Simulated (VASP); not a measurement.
# Be3BH3 (Pm-3m) in VASP: notebook, part 2 of 2

VASP 6.6.1. Earlier steps stand in the parts before.

## (3) Single point, PBE

This run uses another cell than the first one, of 5.81 Å³/atom.

Contents of INCAR:

```
ALGO = Normal
EDIFF = 1E-6
ENCUT = 600
GGA = PE
GGA_COMPAT = False
ISIF = 2
ISMEAR = 0
LASPH = True
LCHARG = False
LREAL = False
LWAVE = False
NBANDS = 15
NELM = 120
PREC = Accurate
SIGMA = 0.1
```

Contents of KPOINTS:

```
k-points
0
Gamma
  12 12 12
```

Contents of POSCAR:

```
Be3BH3
1.0
    3.4380457772      0.0000000000      0.0000000000
    0.0000000000      3.4380457772      0.0000000000
    0.0000000000      0.0000000000      3.4380457772
Be B H
3 1 3
Direct
    0.5000000000      0.0000000000      0.0000000000
    0.0000000000      0.5000000000      0.0000000000
    0.0000000000      0.0000000000      0.5000000000
    0.5000000000      0.5000000000      0.5000000000
    0.5000000000      0.5000000000      0.0000000000
    0.0000000000      0.5000000000      0.5000000000
    0.5000000000      0.0000000000      0.5000000000
```

Potentials or basis: VASP PAW PBE potentials, release 64 (Be, B, H).

The run is started by

```console
> cat potpaw_PBE.64/Be/POTCAR potpaw_PBE.64/B/POTCAR potpaw_PBE.64/H/POTCAR > POTCAR
> mpirun -np 1 vasp_std > vasp.out
```

OUTCAR:

```text
EDIFF = 1E-6
   ENCUT = 600
   GGA = PE
   ISIF = 2
   ISMEAR = 0
   LASPH = True
   LREAL = False
   NELM = 120
   PREC = Accurate

 ion  position               nearest neighbor table
   1  0.500  0.000  0.000-
   2  0.000  0.500  0.000-
   3  0.000  0.000  0.500-
   4  0.500  0.500  0.500-
   5  0.500  0.500  0.000-
   6  0.000  0.500  0.500-
[... 641 lines left out ...]
  --------------------------------------------------------------------------------------
  -------------------------------------------------------------------------------------
  Total       -0.0061266     -0.0061266     -0.0061266     -0.0000000      0.0000000     -0.0000000
  in kB       -0.2415451     -0.2415451     -0.2415451     -0.0000000      0.0000000     -0.0000000
  external PRESSURE =      -0.2415451 kB  Pullay stress =       0.0000000 kB

 VOLUME and BASIS-vectors are now :
 -----------------------------------------------------------------------------
  energy-cutoff  :      600.00
  volume of cell :       40.64
      direct lattice vectors                 reciprocal lattice vectors
     3.438045777  0.000000000  0.000000000     0.290862910  0.000000000  0.000000000
     0.000000000  3.438045777  0.000000000     0.000000000  0.290862910  0.000000000
     0.000000000  0.000000000  3.438045777     0.000000000  0.000000000  0.290862910

 POSITION                                       TOTAL-FORCE (eV/Angst)
 -----------------------------------------------------------------------------------
      1.71902      0.00000      0.00000         0.000000      0.000000      0.000000
      0.00000      1.71902      0.00000         0.000000      0.000000      0.000000
      0.00000      0.00000      1.71902         0.000000      0.000000      0.000000
      1.71902      1.71902      1.71902         0.000000      0.000000      0.000000
      1.71902      1.71902      0.00000         0.000000      0.000000      0.000000
      0.00000      1.71902      1.71902         0.000000      0.000000      0.000000
      1.71902      0.00000      1.71902         0.000000      0.000000      0.000000
 -----------------------------------------------------------------------------------
    total drift:                                0.000000      0.000000      0.000000

  FREE ENERGIE OF THE ION-ELECTRON SYSTEM (eV)
  ---------------------------------------------------
  free  energy   TOTEN  =       -22.1409042725 eV

  energy  without entropy=      -22.1313830019  energy(sigma->0) =      -22.13614364
```

OSZICAR:

```text
N       E                     dE             d eps       ncg     rms          rms(c)
DAV:   1     0.877357025973E+01    0.87736E+01   -0.55229E+03  2520   0.778E+02
DAV:   2    -0.212021187615E+02   -0.29976E+02   -0.27959E+02  3384   0.137E+02
DAV:   3    -0.223428322584E+02   -0.11407E+01   -0.11189E+01  3445   0.214E+01
DAV:   4    -0.223504828693E+02   -0.76506E-02   -0.76461E-02  2865   0.186E+00
DAV:   5    -0.223505401041E+02   -0.57235E-04   -0.57224E-04  3495   0.134E-01    0.283E+00
DAV:   6    -0.221931266190E+02    0.15741E+00   -0.10640E-01  3080   0.143E+00    0.154E+00
DAV:   7    -0.221422745593E+02    0.50852E-01   -0.80742E-02  3192   0.143E+00    0.326E-01
DAV:   8    -0.221411313544E+02    0.11432E-02   -0.38615E-03  3045   0.444E-01    0.139E-01
DAV:   9    -0.221409122391E+02    0.21912E-03   -0.14010E-04  3377   0.893E-02    0.207E-02
DAV:  10    -0.221409042816E+02    0.79575E-05   -0.45093E-05  3024   0.313E-02    0.385E-03
DAV:  11    -0.221409042725E+02    0.91613E-08   -0.32208E-06  3087   0.958E-03
   1 F= -.22140904E+02 E0= -.22136144E+02  d E =-.952127E-02
```

stdout:

```text
POSCAR found type information on POSCAR BeB H
 POSCAR found :  3 types and       7 ions
 scaLAPACK will be used
 LDA part: xc-table for (Slater+PW92), standard interpolation
 POSCAR, INCAR and KPOINTS ok, starting setup
 FFT: planning ... GRIDC
 FFT: planning ... GRID_SOFT
 FFT: planning ... GRID
 WAVECAR not read
 entering main loop
```

Run time: 38 s. Hardware: 1 thread of Intel Xeon (Emerald Rapids), shared host; peak memory 0.19 GiB.

Results:

| Item | Value |
| --- | --- |
| Free energy | -22.1409 eV |
| Pressure | 0.0 GPa |
| Band gap on the k mesh | zero (bands 6 and 7 overlap by 3.35 eV) |

Levels at points of the mesh, in eV from the Fermi level:
| k point | band 3 | band 4 | band 5 | band 6 | band 7 | band 8 | band 9 | band 10 |
| --- | --- | --- | --- | --- | --- | --- | --- | --- |
| (0.00, 0.00, 0.00) | -4.87 | -4.17 | -4.17 | -4.17 | -0.97 | 4.82 | 4.82 | 4.82 |
| (0.50, 0.00, 0.00) | -5.06 | -2.04 | -2.04 | -1.41 | -0.13 | -0.13 | 1.74 | 5.89 |
| (0.50, 0.50, 0.00) | -10.15 | -6.09 | -0.23 | -0.14 | 2.40 | 2.40 | 3.44 | 4.09 |
| (0.50, 0.50, 0.50) | -9.75 | -6.71 | -4.61 | -1.83 | -1.83 | -1.83 | 8.44 | 8.44 |

## (4) Single point, PBE

Contents of INCAR:

```
PREC = Accurate
ENCUT = 600
EDIFF = 1E-6
ISMEAR = 0
SIGMA = 0.1
LREAL = F
LASPH = T
NELM = 120
ALGO = Normal
ISIF = 2
LWAVE = F
LCHARG = F
GGA = PE
NBANDS = 15
GGA_COMPAT = F
```

Contents of KPOINTS:

```
Automatic mesh
0
Gamma
  4 4 4
```

Changes to POSCAR since step 3:

```diff
@@ -2,5 +2,5 @@
 1.0
-    3.4380457772      0.0000000000      0.0000000000
-    0.0000000000      3.4380457772      0.0000000000
-    0.0000000000      0.0000000000      3.4380457772
+    3.4493590140      0.0000000000      0.0000000000
+    0.0000000000      3.4493590140      0.0000000000
+    0.0000000000      0.0000000000      3.4493590140
 Be B H
```

Potentials or basis: VASP PAW PBE potentials, release 64 (Be, B, H).

The run is started by

```console
> cat potpaw_PBE.64/Be/POTCAR potpaw_PBE.64/B/POTCAR potpaw_PBE.64/H/POTCAR > POTCAR
> mpirun -np 1 vasp_std > vasp.out
```

OUTCAR:

```text
PREC = Accurate
   ENCUT = 600
   EDIFF = 1E-6
   ISMEAR = 0
   LREAL = F
   LASPH = T
   NELM = 120
   ISIF = 2
   GGA = PE

 ion  position               nearest neighbor table
   1  0.500  0.000  0.000-
   2  0.000  0.500  0.000-
   3  0.000  0.000  0.500-
   4  0.500  0.500  0.500-
   5  0.500  0.500  0.000-
   6  0.000  0.500  0.500-
   7  0.500  0.000  0.500-

  LATTYP: Found a simple cubic cell.
 ALAT       =     3.4493590140

  Lattice vectors:

 A1 = (   3.4493590140,   0.0000000000,   0.0000000000)
 A2 = (   0.0000000000,   3.4493590140,   0.0000000000)
 A3 = (   0.0000000000,   0.0000000000,   3.4493590140)

Analysis of symmetry for initial positions (statically):
=====================================================================
 Subroutine PRICEL returns:
 Original cell was already a primitive cell.

 Routine SETGRP: Setting up the symmetry group for a
 simple cubic supercell.

 Subroutine GETGRP returns: Found 48 space group operations
 (whereof 48 operations were pure point group operations)
 out of a pool of 48 trial point group operations.

The static configuration has the point symmetry O_h .

Analysis of symmetry for dynamics (positions and initial velocities):
=====================================================================
 Subroutine PRICEL returns:
 Original cell was already a primitive cell.

 Routine SETGRP: Setting up the symmetry group for a
 simple cubic supercell.

 Subroutine GETGRP returns: Found 48 space group operations
 (whereof 48 operations were pure point group operations)
 out of a pool of 48 trial point group operations.

The dynamic configuration has the point symmetry O_h .

 Subroutine INISYM returns: Found 48 space group operations
 (whereof 48 operations are pure point group operations),
 and found     1 'primitive' translations

----------------------------------------------------------------------------------------

                                     Primitive cell

  volume of cell :      41.0407

  direct lattice vectors                    reciprocal lattice vectors
     3.449359014  0.000000000  0.000000000     0.289908936  0.000000000  0.000000000
     0.000000000  3.449359014  0.000000000     0.000000000  0.289908936  0.000000000
     0.000000000  0.000000000  3.449359014     0.000000000  0.000000000  0.289908936

  length of vectors
     3.449359014  3.449359014  3.449359014     0.289908936  0.289908936  0.289908936

  position of ions in fractional coordinates (direct lattice)
     0.500000000  0.000000000  0.000000000
     0.000000000  0.500000000  0.000000000
     0.000000000  0.000000000  0.500000000
     0.500000000  0.500000000  0.500000000
     0.500000000  0.500000000  0.000000000
     0.000000000  0.500000000  0.500000000
     0.500000000  0.000000000  0.500000000

  ion indices of the primitive-cell ions
   primitive index   ion index
                 1           1
                 2           2
                 3           3
                 4           4
                 5           5
[... 42 lines left out ...]
   number of dos      NEDOS =    301   number of ions     NIONS =      7
   total plane-waves  NPLWV =  21952
   dimension x,y,z NGX =    28 NGY =   28 NGZ =   28
   dimension x,y,z NGXF=    56 NGYF=   56 NGZF=   56
   ions per type =               3   1   3
   NGX,Y,Z   is equivalent  to a cutoff of  13.49, 13.49, 13.49 a.u.
   NGXF,Y,Z  is equivalent  to a cutoff of  26.99, 26.99, 26.99 a.u.
 SYSTEM =  unknown system
   PREC   = accura    normal or accurate (medium, high low for compatibility)
   ISTART =      0    job   : 0-new  1-cont  2-samecut
   ICHARG =      2    charge: 1-file 2-atom 10-const
   ISPIN  =      1    spin polarized calculation?
   LNONCOLLINEAR =      F non collinear calculations
   LSORBIT =      F    spin-orbit coupling
   LASPH  =      T    aspherical Exc in radial PAW
   ENCUT  =  600.0 eV  44.10 Ry    6.64 a.u.   6.89  6.89  6.89*2*pi/ulx,y,z
   NELM   =    120;   NELMIN=  2; NELMDL= -5     # of ELM steps
   EDIFF  = 0.1E-05   stopping-criterion for ELM
   LREAL  =      F    real-space projection
   EDIFFG = 0.1E-04   stopping-criterion for IOM
   NSW    =      0    number of steps for IOM
   IBRION =     -1    ionic relax: 0-MD 1-quasi-New 2-CG
   NFREE  =      0    steps in history (QN), initial steepest desc. (CG)
   ISIF   =      2    stress and relaxation
   ISYM   =      2    0-nonsym 1-usesym 2-fastsym
   POTIM  = 0.5000    time-step for ionic-motion
   TEBEG  =    0.0;   TEEND  =   0.0 temperature during run
   PSTRESS=    0.0 pullay stress
   NELECT =      12.0000    total number of electrons
   NUPDOWN=      -1.0000    fix difference up-down
   EMIN   =  10.00;   EMAX   =-10.00  energy-range for DOS
   EFERMI =   0.00;   METHOD = LEGACY
   ISMEAR =     0;   SIGMA  =   0.10  broadening in eV -4-tet -1-fermi 0-gaus
   EFERMI_NEDOS =   21; number of points for ismear=-14 and -15
   IALGO  =     38    algorithm
   IMIX   =      4    mixing-type and parameters
     AMIX     =   0.40;   BMIX     =  1.00
     AMIX_MAG =   1.60;   BMIX_MAG =  1.00
  volume/ion in A,a.u.               =       5.86        39.57
  Fermi-wavevector in a.u.,A,eV,Ry     =   1.086585  2.053347 16.063935  1.180666
  Thomas-Fermi vector in A             =   2.222725
   LORBIT       =      0    0 simple, 1 ext, 2 COOP (PROOUT), +10 PAW based schemes
   GGA     = PE    functional components
   LHFCALC =     F    Hartree Fock is set to
   AEXX    =    0.0000 exact exchange contribution
   IVDW    =     0    specifies the selected vdW correction
   LEPSILON=     F    determine dielectric tensor
   LRPA    =     F    only Hartree local field effects (RPA)
 non-spin polarized calculation
 Gauss-broadening in eV      SIGMA  =   0.10
  energy-cutoff  :      600.00
  volume of cell :       41.04
 maximum number of plane-waves:      1406
 NGX is ok and might be reduce to    28

 number of electron      12.0000000 magnetization

 Free energy of the ion-electron system (eV)
  ---------------------------------------------------
  ext. energy  EPLUGINS =         0.00000000
  ---------------------------------------------------
  free energy    TOTEN  =       -22.11933908 eV

  energy without entropy =      -22.09827028  energy(sigma->0) =      -22.10880468

 E-fermi :   6.5939     XC(G=0): -10.8343

 val. band max:        6.5289010776   @ k =   0.5000   0.5000   0.0000
 cond. band min:       6.6120066934   @ k =   0.2500   0.2500   0.2500
 fundamental gap:      0.0831056158
 Fermi energy:         6.5938732057

 k-point     1 :       0.0000    0.0000    0.0000
  band No.  band energies     occupation
      1      -8.0803      2.00000
      2       1.7974      2.00000
      3       1.7974      2.00000
      4       2.5365      2.00000
      5       2.5365      2.00000
      6       2.5365      2.00000
      7       5.6674      2.00000
      8      11.4709      0.00000
      9      11.4709      0.00000
     10      11.4709      0.00000
     11      12.8037      0.00000
     12      12.8037      0.00000
     13      12.8037      0.00000
     14      14.9218      0.00000
[... 149 lines left out ...]
      2      -3.0158      2.00000
      3      -3.0158      2.00000
      4       0.0428      2.00000
      5       2.0304      2.00000
      6       4.7967      2.00000
      7       4.7967      2.00000
      8       4.7967      2.00000
      9      15.1089      0.00000
     10      15.1089      0.00000
     11      15.1089      0.00000
     12      19.0165      0.00000
     13      19.0165      0.00000
     14      19.0165      0.00000
     15      19.5448      0.00000

------------------------ aborting loop because EDIFF is reached ----------------------------------------

  FORCE on cell =-STRESS in cart. coord.  units (eV):
  Direction    XX          YY          ZZ          XY          YZ          ZX
  --------------------------------------------------------------------------------------
  -------------------------------------------------------------------------------------
  Total       -0.0786252     -0.0786252     -0.0786252      0.0000000      0.0000000     -0.0000000
  in kB       -3.0694278     -3.0694278     -3.0694278      0.0000000      0.0000000     -0.0000000
  external PRESSURE =      -3.0694278 kB  Pullay stress =       0.0000000 kB

 VOLUME and BASIS-vectors are now :
 -----------------------------------------------------------------------------
  energy-cutoff  :      600.00
  volume of cell :       41.04
      direct lattice vectors                 reciprocal lattice vectors
     3.449359014  0.000000000  0.000000000     0.289908936  0.000000000  0.000000000
     0.000000000  3.449359014  0.000000000     0.000000000  0.289908936  0.000000000
     0.000000000  0.000000000  3.449359014     0.000000000  0.000000000  0.289908936

 POSITION                                       TOTAL-FORCE (eV/Angst)
 -----------------------------------------------------------------------------------
      1.72468      0.00000      0.00000         0.000000      0.000000      0.000000
      0.00000      1.72468      0.00000         0.000000      0.000000      0.000000
      0.00000      0.00000      1.72468         0.000000      0.000000      0.000000
      1.72468      1.72468      1.72468         0.000000      0.000000      0.000000
      1.72468      1.72468      0.00000         0.000000      0.000000      0.000000
      0.00000      1.72468      1.72468         0.000000      0.000000      0.000000
      1.72468      0.00000      1.72468         0.000000      0.000000      0.000000
 -----------------------------------------------------------------------------------
    total drift:                                0.000000      0.000000      0.000000

  FREE ENERGIE OF THE ION-ELECTRON SYSTEM (eV)
  ---------------------------------------------------
  free  energy   TOTEN  =       -22.1193390785 eV

  energy  without entropy=      -22.0982702760  energy(sigma->0) =      -22.10880468
```

Wall time 9.5 s (1 thread of Intel Xeon (Emerald Rapids), shared host); peak memory 0.15 GiB.

What came out:

```yaml
Free_energy: -22.1193 eV
Pressure: -0.3 GPa
Band_gap_on_the_k_mesh: zero (bands 6 and 7 overlap by 1.94 eV)
```

Levels at points of the mesh, in eV from the Fermi level:
| k point | band 2 | band 3 | band 4 | band 5 | band 6 | band 7 | band 8 | band 9 | band 10 | band 11 |
| --- | --- | --- | --- | --- | --- | --- | --- | --- | --- | --- |
| (0.00, 0.00, 0.00) | -4.80 | -4.80 | -4.06 | -4.06 | -4.06 | -0.93 | 4.88 | 4.88 | 4.88 | 6.21 |
| (0.50, 0.00, 0.00) | -10.98 | -4.98 | -1.91 | -1.91 | -1.37 | -0.08 | -0.08 | 1.79 | 5.84 | 7.27 |
| (0.50, 0.50, 0.00) | -10.02 | -10.02 | -6.03 | -0.07 | -0.06 | 2.43 | 2.43 | 3.44 | 4.07 | 4.07 |
| (0.50, 0.50, 0.50) | -9.61 | -9.61 | -6.55 | -4.56 | -1.80 | -1.80 | -1.80 | 8.52 | 8.52 | 8.52 |

Caveat: the k points lie up to 0.46 Å⁻¹ apart, too coarse for converged energies and pressures of a metal.

## (5) The runs side by side

```tsv
task	cell	k mesh	gap on the mesh (eV)	pressure (GPa)
relaxation of cell and atoms	relaxed from a = 3.449 Å, 7 atoms	6 × 6 × 6	none	-0.5
single point	a = 3.438 Å, 7 atoms	12 × 12 × 12	none	0.0
single point	a = 3.449 Å, 7 atoms	4 × 4 × 4	none	-0.3
```

Alike in all rows: level PBE; potentials or basis VASP PAW PBE potentials, release 64 (Be, B, H); no spin polarisation; cutoff (eV) 600; smearing gaussian 0.1 eV.

Caveats: some runs use coarse meshes; the relaxation stopped at its first step, so nothing moved (at least some runs).

Absolute energies hang on the potentials; compare differences alone.

The gap in the log of VASP goes by the Fermi energy; the results here count the filled bands.